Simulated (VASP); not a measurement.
# H2C18N in VASP: notebook

Runs on H2C18N. Level: PBE. Tasks: single point.

Everything below comes from runs of VASP 6.6.1. Logs are shortened: lines on timing, memory, paths and dates and some standing lists are left out, and cuts for length are marked.

## 1. The cell of the first run

The cell holds a slab with vacuum, 21 atoms: a = 7.398 Å, b = 7.398 Å, c = 12.000 Å, α = 90.00°, β = 90.00°, γ = 120.00°.

## 2. Single point, PBE, collinear spin, ferromagnetic start

The input, INCAR:

```
SYSTEM = H2C18N
PREC = Accurate ; ENCUT = 520
EDIFF = 1E-6 ; ISMEAR = 0
SIGMA = 0.02 ; LREAL = Auto
LASPH = .True. ; NELM = 150
ALGO = Normal ; ISIF = 2
LWAVE = .False. ; LCHARG = .True.
ISPIN = 2 ; MAGMOM = 0 0 0 0 0 0 0 0 0 0 0 0 0 0 0 0 0 0 1 0 0
LORBIT = 11 ; GGA = PE
LELF = .True. ; LVHAR = .True.
NBANDS = 60
```

The input, KPOINTS:

```
regular mesh
0
Gamma
  2 2 1
  0 0 0
```

The input, POSCAR:

```
H2C18N
1.0
    7.3980000000      0.0000000000      0.0000000000
   -3.6990000000      6.4068560000      0.0000000000
    0.0000000000      0.0000000000     12.0000000000
C N H
18 1 2
Direct
   -0.0006067399      0.0116162009      0.0824648313
    0.2191361763      0.1194799919      0.0746004760
   -0.0018395054      0.3423108563      0.0690141665
    0.2199338848      0.4531969684      0.0683786010
   -0.0006026985      0.6742366820      0.0824771695
    0.2191402866      0.7861187271      0.0746043730
    0.3318951491      0.0091766556      0.0765124308
    0.5532806649      0.1198670714      0.0758191388
    0.3310313408      0.3421868344      0.0691427570
    0.5536914983      0.4542044290      0.0741083095
    0.3310344113      0.6753039218      0.0691316429
    0.5536947772      0.7859421927      0.0740989141
    0.6640496261      0.0090528355      0.0761714143
    0.8873771501      0.1193896449      0.0742985743
    0.6640486503      0.3414520145      0.0761788910
    0.8873736822      0.4544444769      0.0743145132
    0.6622524232      0.6743505623      0.0821051597
    0.8869221590      0.7866953987      0.1202931830
    0.8994739022      0.7930111402      0.2458002801
    0.8237409127      0.6438797685      0.2765035716
    0.8231055487      0.8657746270      0.2764810023
```

Potentials or basis: VASP PAW PBE potentials, release 64 (C, N, H).

Run with:

```sh
$ cat potpaw_PBE.64/C/POTCAR potpaw_PBE.64/N/POTCAR potpaw_PBE.64/H/POTCAR > POTCAR
$ mpirun -np 1 vasp_std > vasp.out
```

OUTCAR:

```text
SYSTEM = H2C18N
   PREC = Accurate
   ENCUT = 520
   EDIFF = 1E-6
   ISMEAR = 0
   LREAL = Auto
   LASPH = .True.
   NELM = 150
   ISIF = 2
   ISPIN = 2
   LORBIT = 11
   GGA = PE

 ion  position               nearest neighbor table
   1  0.999  0.012  0.082-   2 1.41  14 1.41  18 1.51
   2  0.219  0.119  0.075-   1 1.41   9 1.43   7 1.43
   3  0.998  0.342  0.069-   4 1.42  14 1.43  16 1.43
   4  0.220  0.453  0.068-   3 1.42  11 1.42   9 1.42
   5  0.999  0.674  0.082-   6 1.41  16 1.41  18 1.51
   6  0.219  0.786  0.075-   5 1.41  11 1.43   7 1.43
[... 9 lines left out ...]
  16  0.887  0.454  0.074-   5 1.41   3 1.43  15 1.43
  17  0.662  0.674  0.082-  10 1.41  12 1.41  18 1.51
  18  0.887  0.787  0.120-  19 1.51  17 1.51   1 1.51   5 1.51
  19  0.899  0.793  0.246-  21 1.02  20 1.02  18 1.51
  20  0.824  0.644  0.277-  19 1.02
  21  0.823  0.866  0.276-  19 1.02

  LATTYP: Found a hexagonal cell.
 ALAT       =     7.3980000000
 C/A-ratio  =     1.6220600162

  Lattice vectors:

 A1 = (   7.3980000000,   0.0000000000,   0.0000000000)
 A2 = (  -3.6990000000,   6.4068560000,   0.0000000000)
 A3 = (   0.0000000000,   0.0000000000,  12.0000000000)

Analysis of symmetry for initial positions (statically):
=====================================================================
 Subroutine PRICEL returns:
 Original cell was already a primitive cell.

 Routine SETGRP: Setting up the symmetry group for a
 hexagonal supercell.

 Subroutine GETGRP returns: Found  1 space group operations
 (whereof  1 operations were pure point group operations)
 out of a pool of 24 trial point group operations.

The static configuration has the point symmetry C_1 .

Analysis of symmetry for dynamics (positions and initial velocities):
=====================================================================
 Subroutine PRICEL returns:
 Original cell was already a primitive cell.

 Routine SETGRP: Setting up the symmetry group for a
 hexagonal supercell.

 Subroutine GETGRP returns: Found  1 space group operations
 (whereof  1 operations were pure point group operations)
 out of a pool of 24 trial point group operations.

The dynamic configuration has the point symmetry C_1 .

Analysis of structural, dynamic, and magnetic symmetry:
=====================================================================
 Subroutine PRICEL returns:
 Original cell was already a primitive cell.

 Routine SETGRP: Setting up the symmetry group for a
 hexagonal supercell.

 Subroutine GETGRP returns: Found  1 space group operations
 (whereof  1 operations were pure point group operations)
 out of a pool of 24 trial point group operations.

The overall configuration has the point symmetry C_1 .

 Subroutine INISYM returns: Found  1 space group operations
 (whereof  1 operations are pure point group operations),
 and found     1 'primitive' translations

----------------------------------------------------------------------------------------

                                     Primitive cell

  volume of cell :     568.7750

  direct lattice vectors                    reciprocal lattice vectors
     7.398000000  0.000000000  0.000000000     0.135171668  0.078041398  0.000000000
    -3.699000000  6.406856000  0.000000000     0.000000000  0.156082796  0.000000000
     0.000000000  0.000000000 12.000000000     0.000000000  0.000000000  0.083333333

  length of vectors
     7.398000000  7.398000054 12.000000000     0.156082797  0.156082796  0.083333333

  position of ions in fractional coordinates (direct lattice)
     0.999393260  0.011616201  0.082464831
     0.219136176  0.119479992  0.074600476
     0.998160495  0.342310856  0.069014166
     0.219933885  0.453196968  0.068378601
     0.999397301  0.674236682  0.082477170
     0.219140287  0.786118727  0.074604373
[... 13 lines left out ...]
     0.823740913  0.643879768  0.276503572
     0.823105549  0.865774627  0.276481002

  ion indices of the primitive-cell ions
   primitive index   ion index
                 1           1
                 2           2
                 3           3
[... 52 lines left out ...]
   number of dos      NEDOS =    301   number of ions     NIONS =     21
   total plane-waves  NPLWV = 282240
   dimension x,y,z NGX =    56 NGY =   56 NGZ =   90
   dimension x,y,z NGXF=   112 NGYF=  112 NGZF=  180
   ions per type =              18   1   2
   NGX,Y,Z   is equivalent  to a cutoff of  12.58, 12.58, 12.47 a.u.
   NGXF,Y,Z  is equivalent  to a cutoff of  25.17, 25.17, 24.94 a.u.
 SYSTEM =  H2C18N
   PREC   = accura    normal or accurate (medium, high low for compatibility)
   ISTART =      0    job   : 0-new  1-cont  2-samecut
   ICHARG =      2    charge: 1-file 2-atom 10-const
   ISPIN  =      2    spin polarized calculation?
   LNONCOLLINEAR =      F non collinear calculations
   LSORBIT =      F    spin-orbit coupling
   LASPH  =      T    aspherical Exc in radial PAW
   ENCUT  =  520.0 eV  38.22 Ry    6.18 a.u.  13.76 13.76 22.31*2*pi/ulx,y,z
   NELM   =    150;   NELMIN=  2; NELMDL= -5     # of ELM steps
   EDIFF  = 0.1E-05   stopping-criterion for ELM
   LREAL  =      T    real-space projection
   EDIFFG = 0.1E-04   stopping-criterion for IOM
   NSW    =      0    number of steps for IOM
   IBRION =     -1    ionic relax: 0-MD 1-quasi-New 2-CG
   NFREE  =      0    steps in history (QN), initial steepest desc. (CG)
   ISIF   =      2    stress and relaxation
   ISYM   =      2    0-nonsym 1-usesym 2-fastsym
   POTIM  = 0.5000    time-step for ionic-motion
   TEBEG  =    0.0;   TEEND  =   0.0 temperature during run
   PSTRESS=    0.0 pullay stress
   NELECT =      79.0000    total number of electrons
   NUPDOWN=      -1.0000    fix difference up-down
   EMIN   =  10.00;   EMAX   =-10.00  energy-range for DOS
   EFERMI =   0.00;   METHOD = LEGACY
   ISMEAR =     0;   SIGMA  =   0.02  broadening in eV -4-tet -1-fermi 0-gaus
   EFERMI_NEDOS =   21; number of points for ismear=-14 and -15
   IALGO  =     38    algorithm
   IMIX   =      4    mixing-type and parameters
     AMIX     =   0.40;   BMIX     =  1.00
     AMIX_MAG =   1.60;   BMIX_MAG =  1.00
  volume/ion in A,a.u.               =      27.08       182.78
  Fermi-wavevector in a.u.,A,eV,Ry     =   0.847820  1.602148  9.779852  0.718799
  Thomas-Fermi vector in A             =   1.963386
   LORBIT       =     11    0 simple, 1 ext, 2 COOP (PROOUT), +10 PAW based schemes
   GGA     = PE    functional components
   LHFCALC =     F    Hartree Fock is set to
   AEXX    =    0.0000 exact exchange contribution
   IVDW    =     0    specifies the selected vdW correction
   LEPSILON=     F    determine dielectric tensor
   LRPA    =     F    only Hartree local field effects (RPA)
 spin polarized calculation
 Gauss-broadening in eV      SIGMA  =   0.02
  energy-cutoff  :      520.00
  volume of cell :      568.78
 maximum number of plane-waves:     15363
 NGX is ok and might be reduce to    56

 number of electron      79.0000001 magnetization      -0.0000073

 number of electron      79.0000001 magnetization       0.0000032

 Free energy of the ion-electron system (eV)
  ---------------------------------------------------
  ext. energy  EPLUGINS =         0.00000000
  ---------------------------------------------------
  free energy    TOTEN  =      -179.60747535 eV

  energy without entropy =     -179.60747535  energy(sigma->0) =     -179.60747535

 E-fermi :  -1.6795     XC(G=0):  -3.9788

 val. band max:       -1.8334514441   @ k =   0.5000   0.5000   0.0000
 cond. band min:      -1.5876894094   @ k =   0.0000   0.0000   0.0000
 fundamental gap:      0.2457620347
 Fermi energy:        -1.6795257032

 spin component 1

 k-point     1 :       0.0000    0.0000    0.0000
  band No.  band energies     occupation
      1     -21.1896      1.00000
      2     -19.7426      1.00000
      3     -18.5401      1.00000
      4     -18.5370      1.00000
      5     -18.5180      1.00000
      6     -18.4345      1.00000
[... 205 lines left out ...]
     50       4.0464      0.00000
     51       4.1880      0.00000
 Fermi energy:        -1.6795257032

 spin component 2

 k-point     1 :       0.0000    0.0000    0.0000
  band No.  band energies     occupation
      1     -21.1896      1.00000
      2     -19.7426      1.00000
      3     -18.5401      1.00000
      4     -18.5370      1.00000
      5     -18.5180      1.00000
      6     -18.4345      1.00000
[... 205 lines left out ...]
     50       4.0462      0.00000
     51       4.1875      0.00000
 [bands above 51 left out]

------------------------ aborting loop because EDIFF is reached ----------------------------------------

  FORCE on cell =-STRESS in cart. coord.  units (eV):
  Direction    XX          YY          ZZ          XY          YZ          ZX
  --------------------------------------------------------------------------------------
  -------------------------------------------------------------------------------------
  Total        0.5767273      0.4750352     -0.0930022      0.0902328     -0.0000074     -0.0176427
  in kB        1.6245778      1.3381223     -0.2619770      0.2541760     -0.0000209     -0.0496976
  external PRESSURE =       0.9002410 kB  Pullay stress =       0.0000000 kB

 VOLUME and BASIS-vectors are now :
 -----------------------------------------------------------------------------
  energy-cutoff  :      520.00
  volume of cell :      568.78
      direct lattice vectors                 reciprocal lattice vectors
     7.398000000  0.000000000  0.000000000     0.135171668  0.078041398  0.000000000
    -3.699000000  6.406856000  0.000000000     0.000000000  0.156082796  0.000000000
     0.000000000  0.000000000 12.000000000     0.000000000  0.000000000  0.083333333

 POSITION                                       TOTAL-FORCE (eV/Angst)
 -----------------------------------------------------------------------------------
      7.35054      0.07442      0.98958         0.005555     -0.008425     -0.000238
      1.17921      0.76549      0.89521         0.001265      0.000716     -0.002893
      6.11818      2.19314      0.82817         0.001707     -0.001369      0.004224
     -0.04930      2.90357      0.82054         0.005371     -0.002279      0.004185
      4.89954      4.31974      0.98973        -0.007015      0.012019      0.001248
     -1.28665      5.03655      0.89525        -0.002170      0.007760     -0.004702
[... 13 lines left out ...]
      3.71232      4.12524      3.31804         0.017633      0.000517      0.005997
      2.88683      5.54689      3.31777         0.009336      0.014806      0.007168
 -----------------------------------------------------------------------------------
    total drift:                               -0.000869      0.024758      0.001722

  FREE ENERGIE OF THE ION-ELECTRON SYSTEM (eV)
  ---------------------------------------------------
  free  energy   TOTEN  =      -179.6074753464 eV

  energy  without entropy=     -179.6074753464  energy(sigma->0) =     -179.60747535

 total charge

# of ion       s       p       d       tot
------------------------------------------
    1        0.860   1.768   0.000   2.628
    2        0.865   1.776   0.000   2.641
    3        0.865   1.773   0.000   2.637
    4        0.863   1.794   0.000   2.657
    5        0.860   1.768   0.000   2.628
    6        0.865   1.776   0.000   2.641
[... 13 lines left out ...]
   20        0.643   0.081   0.000   0.724
   21        0.643   0.081   0.000   0.724
--------------------------------------------------
tot         18.010  34.783   0.000  52.793

 magnetization (x)

# of ion       s       p       d       tot
------------------------------------------
    1       -0.000  -0.000   0.000  -0.000
    2       -0.000  -0.000   0.000  -0.000
    3       -0.000   0.000   0.000   0.000
    4       -0.000  -0.000   0.000  -0.000
    5       -0.000  -0.000   0.000  -0.000
    6       -0.000  -0.000   0.000  -0.000
[... 13 lines left out ...]
   20        0.000  -0.000   0.000   0.000
   21        0.000  -0.000   0.000   0.000
--------------------------------------------------
tot          0.000  -0.000   0.000  -0.000
```

Run time: 26 min. Hardware: 1 thread of Intel Xeon 8259CL, shared host; peak memory 0.89 GiB.

Results:

```
Free energy                                           : -179.6075 eV
Largest force                                         : 0.047 eV/Å
Net moment                                            : 0.00 μB per cell
Valence electrons inside the program's atomic spheres : C 2.63, 2.64, 2.66, 2.65, 2.53 (each value once); N 3.91; H 0.72
```

Forces on the atoms (eV/Å):
```
C    0.006 -0.008  0.000
C    0.001  0.001 -0.003
C    0.002 -0.001  0.004
C    0.005 -0.002  0.004
C   -0.007  0.012  0.001
C   -0.002  0.008 -0.005
C   -0.005  0.004 -0.004
C   -0.004 -0.001  0.000
C    0.000 -0.008  0.001
C   -0.004 -0.005 -0.004
C    0.002  0.000  0.000
C   -0.003  0.001 -0.002
C    0.002 -0.002  0.000
C    0.000 -0.004 -0.006
C    0.000  0.000 -0.008
C    0.001 -0.001 -0.005
C    0.007  0.013  0.001
C    0.012  0.005  0.002
N   -0.039 -0.026  0.009
H    0.018  0.001  0.006
H    0.009  0.015  0.007
```

Levels at points of the mesh, in eV from the Fermi level:
Spin up:
```csv
k point,band 37,band 38,band 39,band 40,band 41,band 42,band 43,band 44
"(0.00, 0.00, 0.00)",-2.30,-1.58,0.09,0.21,0.27,2.07,3.15,4.25
"(0.50, 0.00, 0.00)",-2.38,-2.35,-1.59,-0.16,2.01,2.57,2.66,2.73
"(0.00, 0.50, 0.00)",-2.39,-2.25,-1.63,-0.15,1.98,2.56,2.63,2.80
"(0.50, 0.50, 0.00)",-2.39,-2.25,-1.63,-0.15,1.98,2.56,2.63,2.80
```
Spin down:
| k point | band 36 | band 37 | band 38 | band 39 | band 40 | band 41 | band 42 | band 43 | band 44 | band 45 |
| --- | --- | --- | --- | --- | --- | --- | --- | --- | --- | --- |
| (0.00, 0.00, 0.00) | -2.83 | -2.30 | -1.58 | 0.09 | 0.21 | 0.27 | 2.07 | 3.15 | 4.25 | 4.86 |
| (0.50, 0.00, 0.00) | -2.52 | -2.38 | -2.35 | -1.59 | -0.16 | 2.01 | 2.57 | 2.66 | 2.73 | 3.85 |
| (0.00, 0.50, 0.00) | -2.46 | -2.39 | -2.25 | -1.63 | -0.15 | 1.98 | 2.56 | 2.63 | 2.80 | 3.98 |
| (0.50, 0.50, 0.00) | -2.46 | -2.39 | -2.25 | -1.63 | -0.15 | 1.98 | 2.56 | 2.63 | 2.80 | 3.98 |

Caveat: the k points lie up to 0.49 Å⁻¹ apart; there is no dipole correction, which matters where the two faces differ.

## 3. Single point, PBE, collinear spin, ferromagnetic start

The input, INCAR:

```
  PREC = Accurate
  ENCUT = 520
  EDIFF = 1E-6
  ISMEAR = 0
  SIGMA = 0.02
  LREAL = Auto
  LASPH = T
  NELM = 150
  ALGO = Normal
  ISIF = 2
  LWAVE = F
  LCHARG = F
  ISPIN = 2
  MAGMOM = 0 0 0 0 0 0 0 0 0 0 0 0 0 0 0 0 0 0 1 0 0
  LORBIT = 11
  GGA = PE
  NBANDS = 60
```

The input, KPOINTS:

```
regular mesh
0
Gamma
  2 2 1
```

The input, POSCAR:

```
H2C18N
1.0
    7.3980000000      0.0000000000      0.0000000000
   -3.6990000000      6.4068560000      0.0000000000
    0.0000000000      0.0000000000     12.0000000000
C N H
18 1 2
Direct
   -0.0015765381      0.0087366494      0.0815506968
    0.2200012204      0.1161793563      0.0709990027
   -0.0019905712      0.3376742041      0.0702743329
    0.2196705115      0.4483483626      0.0657571373
    0.0000773100      0.6678905785      0.0817026424
    0.2184603486      0.7795896628      0.0762706645
    0.3311076691      0.0064449910      0.0760723388
    0.5495359598      0.1184836043      0.0809345555
    0.3305100438      0.3375401255      0.0662561518
    0.5519151761      0.4481522820      0.0708073071
    0.3303111180      0.6699702625      0.0701846864
    0.5513929735      0.7770697221      0.0806522293
    0.6631863758      0.0047634820      0.1102749082
    0.8909539696      0.1168153096      0.0809767127
    0.6615365908      0.3369269322      0.0760085495
    0.8883718982      0.4495881252      0.0762270281
    0.6594511445      0.6696979012      0.0813003842
    0.8864962285      0.7814253922      0.1149021496
    0.8927461552      0.7856141511      0.2383440726
    0.6610843226      1.0065529404      0.2034675146
    0.8040109634      0.8507416349      0.2637035450
```

Potentials or basis: VASP PAW PBE potentials, release 64 (C, N, H).

Run with:

```sh
$ cat potpaw_PBE.64/C/POTCAR potpaw_PBE.64/N/POTCAR potpaw_PBE.64/H/POTCAR > POTCAR
$ mpirun -np 1 vasp_std > vasp.out
```

Wall time 26 min (1 thread of Intel Xeon 8259CL, shared host); peak memory 0.89 GiB.

Results (log left out):

| Property | Result |
| --- | --- |
| Free energy | -177.2024 eV |
| Largest force | 0.046 eV/Å |
| Band gap on the k mesh | 0.11 eV (least direct gap 0.28 eV) |
| Net moment | 1.00 μB per cell |
| Site moments | C +0.00, +0.04, -0.02, +0.01, -0.01, +0.03, -0.00, +0.05 (each value once); N +0.51; H +0.00, -0.00 μB |
| Valence electrons inside the program's atomic spheres | C 2.63, 2.65, 2.66, 2.64, 2.62, 2.56 (each value once); N 3.69; H 0.66, 0.72 |

Forces in eV/Å, atoms in the order of the input:
```
C    0.013 -0.015 -0.008
C   -0.001 -0.006 -0.003
C   -0.005 -0.005 -0.001
C   -0.001 -0.003 -0.005
C   -0.008  0.008 -0.003
C    0.000  0.008 -0.003
C   -0.008 -0.010  0.000
C    0.009 -0.004 -0.004
C    0.002 -0.002 -0.003
C   -0.001  0.002  0.003
C   -0.002  0.005  0.004
C   -0.011  0.014 -0.003
C    0.000  0.006 -0.017
C   -0.011 -0.004 -0.004
C    0.010  0.005 -0.011
C   -0.010 -0.008 -0.004
C    0.026  0.001  0.003
C    0.017  0.004 -0.035
N   -0.009 -0.012  0.044
H   -0.003  0.002  0.030
H   -0.006  0.011  0.019
```

Levels at points of the mesh, in eV from the valence-band top:
Spin up:
```tsv
k point	band 37	band 38	band 39	band 40	band 41	band 42	band 43	band 44
(0.00, 0.00, 0.00)	-2.01	-1.74	-1.64	0.00	0.34	2.06	2.46	3.47
(0.50, 0.00, 0.00)	-2.44	-2.19	-1.65	-0.75	0.82	2.14	2.60	2.83
(0.00, 0.50, 0.00)	-2.43	-2.23	-1.63	-0.76	0.81	2.15	2.61	2.83
(0.50, 0.50, 0.00)	-2.50	-2.28	-1.92	-1.68	1.95	2.41	2.56	2.78
```
Spin down:
```tsv
k point	band 36	band 37	band 38	band 39	band 40	band 41	band 42	band 43
(0.00, 0.00, 0.00)	-2.51	-1.77	-1.62	-0.35	0.28	0.64	2.12	2.52
(0.50, 0.00, 0.00)	-2.59	-2.38	-1.98	-0.76	0.16	0.89	2.21	2.65
(0.00, 0.50, 0.00)	-2.59	-2.37	-2.01	-0.74	0.12	0.89	2.22	2.66
(0.50, 0.50, 0.00)	-2.47	-2.43	-2.22	-1.72	0.11	2.00	2.49	2.63
```

Caveat: the k points lie up to 0.49 Å⁻¹ apart; there is no dipole correction, which matters where the two faces differ.

The gap in the log of VASP goes by the Fermi energy; the results here count the filled bands.